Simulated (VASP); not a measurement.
A run of VASP 6.6.1:

The input POSCAR:

```
H4CO2
1.0
    7.4259380000      0.0000000000      0.0000000000
    0.0000000000      7.4259380000      0.0000000000
    0.0000000000      0.0000000000      7.4259380000
O H C
10 20 5
Direct
    0.7410915631      0.5511761612      0.0879350191
    0.1309868194      0.2536379916      0.9902722053
    0.4989672685      0.6010015166      0.3977679318
    0.6161780505      0.4858510804      0.7336177598
    0.1288456758      0.3112872744      0.6205815346
    1.0949323843      0.6771535125      0.4941597950
    0.2344215640      0.6161241853      1.1100954519
    0.7855977252      0.1101409681      0.3349610514
    0.4826326317      0.8980414326      0.8493472474
    0.3598737291      0.1290072715      0.3801405290
    0.6774632376      0.5392450085     -0.0254917291
    0.8425332934      0.4596321704      0.0518722349
    0.1802869887      0.3597525323      1.0405688817
    0.1467154722      0.2752379565      0.8664898630
    0.5831451865      0.5947935466      0.3042847920
    0.3785784368      0.6013651070      0.3302343758
    0.6168244335      0.3460034274      0.7030492310
    0.5526439892      0.5222774551      0.6273820223
    0.1398341866      0.4333324625      0.5628918529
    0.2326305445      0.2783082757      0.5544350087
    0.8737347390      0.6636333349      0.6331590703
    0.9306568409      0.8693851201      0.5786743708
    0.2007827159      0.8921701205      1.0383065412
    0.1474695857      0.7132970946      0.8751217691
    1.0484601407      0.0921095759      0.3216967338
    0.9593400861      0.3310827535      0.2993965207
    0.6252812776      1.0337683940      0.6674443013
    0.4658670730      0.8524579656      0.5626225266
    0.4676984914      0.2856474159      0.1822665366
    0.5107233591      0.0333829881      0.1757488414
    0.9679315933      0.7346950648      0.5559432357
    0.2033682479      0.7396372014      1.0049504857
    0.9311954934      0.1826166607      0.3199461132
    0.5095921889      0.9234254312      0.6922088496
    0.4432436683      0.1564381496      0.2474165553
```

Contents of INCAR.step1:

```
  PREC = Accurate
  ENCUT = 580
  ISMEAR = -1
  SIGMA = 0.02
  LREAL = Auto
  LASPH = True
  NELM = 120
  NBANDS = 73
  GGA = PE
  ALGO = Normal
  EDIFF = 1E-5
  LWAVE = True
  LCHARG = False
  GGA_COMPAT = False
```

File INCAR.step2:

```
  PREC = Accurate
  ENCUT = 580
  EDIFF = 1E-6
  ISMEAR = -1
  SIGMA = 0.02
  LREAL = Auto
  LASPH = True
  NELM = 120
  ALGO = Normal
  ISIF = 2
  LWAVE = False
  LCHARG = False
  METAGGA = R2SCAN
  LMIXTAU = True
  IVDW = 12
  VDW_S6 = 1.0
  VDW_S8 = 0.78981345
  VDW_A1 = 0.49484001
  VDW_A2 = 5.73083694
  NBANDS = 73
  ISTART = 1
  GGA_COMPAT = False
```

Contents of KPOINTS:

```
Automatic mesh
0
Gamma
  1 1 1
```

Potentials or basis: VASP PAW PBE potentials, release 64 (O, H, C).

Command:

```console
$ cat potpaw_PBE.64/O/POTCAR potpaw_PBE.64/H/POTCAR potpaw_PBE.64/C/POTCAR > POTCAR
$ cp INCAR.step1 INCAR
$ mpirun -np 1 vasp_gam > vasp.out
$ cp INCAR.step2 INCAR
$ mpirun -np 1 vasp_gam > vasp.out
```

Hardware: 1 thread of Intel Xeon 8481C, on a shared host.

Question: Estimate the wall time of this run.

Answer: It took 4.6 min on 1 thread of Intel Xeon 8481C (shared host), peak memory 0.54 GiB. Counts: k points 1.
